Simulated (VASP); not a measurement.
# CoSi3 (P6/mmm) in VASP: notebook, part 2 of 2

VASP 6.6.1. Earlier steps stand in the parts before.

### Step 3. Relaxation of cell and atoms, PBE

This run uses another cell than the first one, of 15.69 Å³/atom.

File INCAR:

```
SYSTEM = CoSi3
  PREC = Accurate
  ENCUT = 600
  EDIFF = 1E-7
  ISMEAR = 0
  SIGMA = 0.1
  LREAL = .False.
  LASPH = .True.
  NELM = 120
  ALGO = Normal
  ISIF = 3
  LWAVE = .False.
  LCHARG = .False.
  GGA = PE
  IBRION = 2
  NSW = 100
  EDIFFG = -0.01
  GGA_COMPAT = .False.
  NELMIN = 4
```

File KPOINTS:

```
regular mesh
0
Gamma
  6 6 14
  0 0 0
```

File POSCAR:

```
CoSi3
1.0
    7.4251908422      0.0000000000      0.0000000000
   -3.7125954211      6.4304038973      0.0000000000
    0.0000000000      0.0000000000      2.6282433706
Co Si
2 6
Direct
    0.3333333333      0.6666666667      0.0000000000
    0.6666666667      0.3333333333      0.0000000000
    0.8140430811      0.1859569189      0.5000000000
    0.8140430811      0.6280861622      0.5000000000
    0.3719138378      0.1859569189      0.5000000000
    0.1859569189      0.8140430811      0.5000000000
    0.1859569189      0.3719138378      0.5000000000
    0.6280861622      0.8140430811      0.5000000000
```

Potentials or basis: VASP PAW PBE potentials, release 64 (Co, Si).

Command:

```sh
$ cat potpaw_PBE.64/Co/POTCAR potpaw_PBE.64/Si/POTCAR > POTCAR
$ mpirun -np 1 vasp_std > vasp.out
```

OUTCAR:

```text
SYSTEM = CoSi3
   PREC = Accurate
   ENCUT = 600
   EDIFF = 1E-7
   ISMEAR = 0
   LREAL = .False.
   LASPH = .True.
   NELM = 120
   ISIF = 3
   GGA = PE
   IBRION = 2
   NSW = 100
   EDIFFG = -0.01
   NELMIN = 4

 ion  position               nearest neighbor table
   1  0.333  0.667  0.000-   6 2.31   6 2.31   8 2.31   8 2.31   7 2.31   7 2.31
   2  0.667  0.333  0.000-   3 2.31   3 2.31   5 2.31   5 2.31   4 2.31   4 2.31
   3  0.814  0.186  0.500-   2 2.31   2 2.31   7 2.39   8 2.39
   4  0.814  0.628  0.500-   2 2.31   2 2.31   6 2.39   8 2.39
   5  0.372  0.186  0.500-   2 2.31   2 2.31   7 2.39   6 2.39
   6  0.186  0.814  0.500-   1 2.31   1 2.31   4 2.39   5 2.39
   7  0.186  0.372  0.500-   1 2.31   1 2.31   3 2.39   5 2.39
   8  0.628  0.814  0.500-   1 2.31   1 2.31   4 2.39   3 2.39

  LATTYP: Found a hexagonal cell.
 ALAT       =     7.4251908422
 C/A-ratio  =     0.3539630733

  Lattice vectors:

 A1 = (   7.4251908422,   0.0000000000,   0.0000000000)
 A2 = (  -3.7125954211,   6.4304038973,   0.0000000000)
 A3 = (   0.0000000000,   0.0000000000,   2.6282433706)

Analysis of symmetry for initial positions (statically):
=====================================================================
 Subroutine PRICEL returns:
 Original cell was already a primitive cell.

 Routine SETGRP: Setting up the symmetry group for a
 hexagonal supercell.

 Subroutine GETGRP returns: Found 24 space group operations
 (whereof 24 operations were pure point group operations)
 out of a pool of 24 trial point group operations.

The static configuration has the point symmetry D_6h.

Analysis of symmetry for dynamics (positions and initial velocities):
=====================================================================
 Subroutine PRICEL returns:
 Original cell was already a primitive cell.

 Routine SETGRP: Setting up the symmetry group for a
 hexagonal supercell.

 Subroutine GETGRP returns: Found 24 space group operations
 (whereof 24 operations were pure point group operations)
 out of a pool of 24 trial point group operations.

The dynamic configuration has the point symmetry D_6h.

 Subroutine INISYM returns: Found 24 space group operations
 (whereof 24 operations are pure point group operations),
 and found     1 'primitive' translations

----------------------------------------------------------------------------------------

                                     Primitive cell

  volume of cell :     125.4907

  direct lattice vectors                    reciprocal lattice vectors
     7.425190842  0.000000000  0.000000000     0.134676673  0.077755613  0.000000000
    -3.712595421  6.430403897  0.000000000     0.000000000  0.155511227  0.000000000
     0.000000000  0.000000000  2.628243371     0.000000000  0.000000000  0.380482269

  length of vectors
     7.425190842  7.425190842  2.628243371     0.155511227  0.155511227  0.380482269

  position of ions in fractional coordinates (direct lattice)
     0.333333333  0.666666667  0.000000000
     0.666666667  0.333333333  0.000000000
     0.814043081  0.185956919  0.500000000
     0.814043081  0.628086162  0.500000000
     0.371913838  0.185956919  0.500000000
     0.185956919  0.814043081  0.500000000
[... 64 lines left out ...]
  0.166667  0.000000  0.214286     12.000000
  0.333333  0.000000  0.214286     12.000000
 [... further k-points ...]
   k-points           NKPTS =     56   k-points in BZ     NKDIM =     56   number of bands    NBANDS=     26
   number of dos      NEDOS =    301   number of ions     NIONS =      8
   total plane-waves  NPLWV =  86400
   dimension x,y,z NGX =    60 NGY =   60 NGZ =   24
   dimension x,y,z NGXF=   120 NGYF=  120 NGZF=   48
   ions per type =               2   6
   NGX,Y,Z   is equivalent  to a cutoff of  13.43, 13.43, 15.18 a.u.
   NGXF,Y,Z  is equivalent  to a cutoff of  26.87, 26.87, 30.36 a.u.
 SYSTEM =  CoSi3
   PREC   = accura    normal or accurate (medium, high low for compatibility)
   ISTART =      0    job   : 0-new  1-cont  2-samecut
   ICHARG =      2    charge: 1-file 2-atom 10-const
   ISPIN  =      1    spin polarized calculation?
   LNONCOLLINEAR =      F non collinear calculations
   LSORBIT =      F    spin-orbit coupling
   LASPH  =      T    aspherical Exc in radial PAW
   ENCUT  =  600.0 eV  44.10 Ry    6.64 a.u.  14.83 14.83  5.25*2*pi/ulx,y,z
   NELM   =    120;   NELMIN=  4; NELMDL= -5     # of ELM steps
   EDIFF  = 0.1E-06   stopping-criterion for ELM
   LREAL  =      F    real-space projection
   EDIFFG = -.1E-01   stopping-criterion for IOM
   NSW    =    100    number of steps for IOM
   IBRION =      2    ionic relax: 0-MD 1-quasi-New 2-CG
   NFREE  =      1    steps in history (QN), initial steepest desc. (CG)
   ISIF   =      3    stress and relaxation
   ISYM   =      2    0-nonsym 1-usesym 2-fastsym
   POTIM  = 0.5000    time-step for ionic-motion
   TEBEG  =    0.0;   TEEND  =   0.0 temperature during run
   PSTRESS=    0.0 pullay stress
   NELECT =      42.0000    total number of electrons
   NUPDOWN=      -1.0000    fix difference up-down
   EMIN   =  10.00;   EMAX   =-10.00  energy-range for DOS
   EFERMI =   0.00;   METHOD = LEGACY
   ISMEAR =     0;   SIGMA  =   0.10  broadening in eV -4-tet -1-fermi 0-gaus
   EFERMI_NEDOS =   21; number of points for ismear=-14 and -15
   IALGO  =     38    algorithm
   IMIX   =      4    mixing-type and parameters
     AMIX     =   0.40;   BMIX     =  1.00
     AMIX_MAG =   1.60;   BMIX_MAG =  1.00
  volume/ion in A,a.u.               =      15.69       105.86
  Fermi-wavevector in a.u.,A,eV,Ry     =   1.136634  2.147927 17.577879  1.291938
  Thomas-Fermi vector in A             =   2.273339
   LORBIT       =      0    0 simple, 1 ext, 2 COOP (PROOUT), +10 PAW based schemes
   GGA     = PE    functional components
   LHFCALC =     F    Hartree Fock is set to
   AEXX    =    0.0000 exact exchange contribution
   IVDW    =     0    specifies the selected vdW correction
   LEPSILON=     F    determine dielectric tensor
   LRPA    =     F    only Hartree local field effects (RPA)
 conjugate gradient relaxation of ions
 non-spin polarized calculation
 Gauss-broadening in eV      SIGMA  =   0.10
  energy-cutoff  :      600.00
  volume of cell :      125.49
 maximum number of plane-waves:      4234
 NGX is ok and might be reduce to    60
   NGX = 29   NGY = 29   NGZ = 11

--------------------------------------- Ionic step        1  -------------------------------------------

 number of electron      42.0000004 magnetization

 Free energy of the ion-electron system (eV)
  ---------------------------------------------------
  ext. energy  EPLUGINS =         0.00000000
  ---------------------------------------------------
  free energy    TOTEN  =       -47.61623910 eV

  energy without entropy =      -47.59388252  energy(sigma->0) =      -47.60506081

------------------------ aborting loop because EDIFF is reached ----------------------------------------

  FORCE on cell =-STRESS in cart. coord.  units (eV):
  Direction    XX          YY          ZZ          XY          YZ          ZX
  --------------------------------------------------------------------------------------
  -------------------------------------------------------------------------------------
  Total        0.3224673      0.3224673     -1.7937654      0.0000000     -0.0000000      0.0000000
  in kB        4.1170375      4.1170375    -22.9015443      0.0000000     -0.0000000      0.0000000
  external PRESSURE =      -4.8891564 kB  Pullay stress =       0.0000000 kB
[... 239 lines left out ...]
--------------------------------------- Ionic step        7  -------------------------------------------

 number of electron      42.0000008 magnetization

 Free energy of the ion-electron system (eV)
  ---------------------------------------------------
  ext. energy  EPLUGINS =         0.00000000
  ---------------------------------------------------
  free energy    TOTEN  =       -47.62662565 eV

  energy without entropy =      -47.60413533  energy(sigma->0) =      -47.61538049

 E-fermi :   7.6582     XC(G=0): -10.6744

 val. band max:        7.6569589121   @ k =   0.0000   0.0000   0.2857
 cond. band min:       7.6671414120   @ k =   0.3333   0.0000   0.2857
 fundamental gap:      0.0101824999
 Fermi energy:         7.6581960572

 k-point     1 :       0.0000    0.0000    0.0000
  band No.  band energies     occupation
      1      -4.5527      2.00000
      2      -2.4688      2.00000
      3      -2.4688      2.00000
      4      -1.1357      2.00000
      5      -0.9667      2.00000
      6      -0.9667      2.00000
[... 685 lines left out ...]
     25      10.4006      0.00000
     26      10.4762      0.00000

 [... further k-points ...]

------------------------ aborting loop because EDIFF is reached ----------------------------------------

  FORCE on cell =-STRESS in cart. coord.  units (eV):
  Direction    XX          YY          ZZ          XY          YZ          ZX
  --------------------------------------------------------------------------------------
  -------------------------------------------------------------------------------------
  Total       -0.0061467     -0.0061467     -0.0116874      0.0000000      0.0000000      0.0000000
  in kB       -0.0787270     -0.0787270     -0.1496923      0.0000000      0.0000000      0.0000000
  external PRESSURE =      -0.1023821 kB  Pullay stress =       0.0000000 kB
[... 23 lines left out ...]
  FREE ENERGIE OF THE ION-ELECTRON SYSTEM (eV)
  ---------------------------------------------------
  free  energy   TOTEN  =       -47.6266256538 eV

  energy  without entropy=      -47.6041353288  energy(sigma->0) =      -47.61538049

 reached required accuracy - stopping structural energy minimisation
```

Run time: 9.5 min. Hardware: 1 thread of Intel Xeon 6975P-C (Granite Rapids), shared host; peak memory 0.42 GiB.

Results:

```
Free energy                           : -47.6266 eV
Relaxed volume                        : 15.64 Å³/atom
Relaxed cell                          : a = 7.450 Å, b = 7.450 Å, c = 2.603 Å, α = 90.00°, β = 90.00°, γ = 120.00°
Space group after relaxing (to 0.1 Å) : P6/mmm (No. 191)
Energy gained by relaxing             : 1.3 meV/atom
Ionic steps                           : 7
Pressure after relaxing               : 0.0 GPa
Largest force after relaxing          : 0.005 eV/Å
Band gap on the k mesh                : zero (bands 21 and 22 overlap by 1.83 eV)
```

Forces in eV/Å, atoms in the order of the input:
```
Co   0.000  0.000  0.000
Co   0.000  0.000  0.000
Si   0.004 -0.002  0.000
Si   0.000  0.005  0.000
Si  -0.004 -0.002  0.000
Si  -0.004  0.002  0.000
Si   0.000 -0.005  0.000
Si   0.004  0.002  0.000
```

The path:
```csv
step,energy change (eV),largest force (eV/Å),pressure (GPa),volume (Å³)
1,0.0000,0.0773,-0.49,125.49
2,-0.0095,0.0390,0.52,124.62
3,-0.0097,0.0228,0.38,124.74
4,-0.0102,0.0063,-0.23,125.31
5,-0.0104,0.0123,-0.01,125.10
6,-0.0104,0.0120,-0.02,125.11
7,-0.0104,0.0045,-0.01,125.09
```

Final structure:
```yaml
crystal:
  lattice:
    - [7.44952, 0.00000, 0.00000]
    - [-3.72476, 6.45148, 0.00000]
    - [0.00000, 0.00000, 2.60279]
  atoms:
    - { symbol: Co, position: [0.33333, 0.66667, 0.00000] }
    - { symbol: Co, position: [0.66667, 0.33333, 0.00000] }
    - { symbol: Si, position: [0.81387, 0.18613, 0.50000] }
    - { symbol: Si, position: [0.81387, 0.62774, 0.50000] }
    - { symbol: Si, position: [0.37226, 0.18613, 0.50000] }
    - { symbol: Si, position: [0.18613, 0.81387, 0.50000] }
    - { symbol: Si, position: [0.18613, 0.37226, 0.50000] }
    - { symbol: Si, position: [0.62774, 0.81387, 0.50000] }
```

Caveat: the run has no spin polarisation.
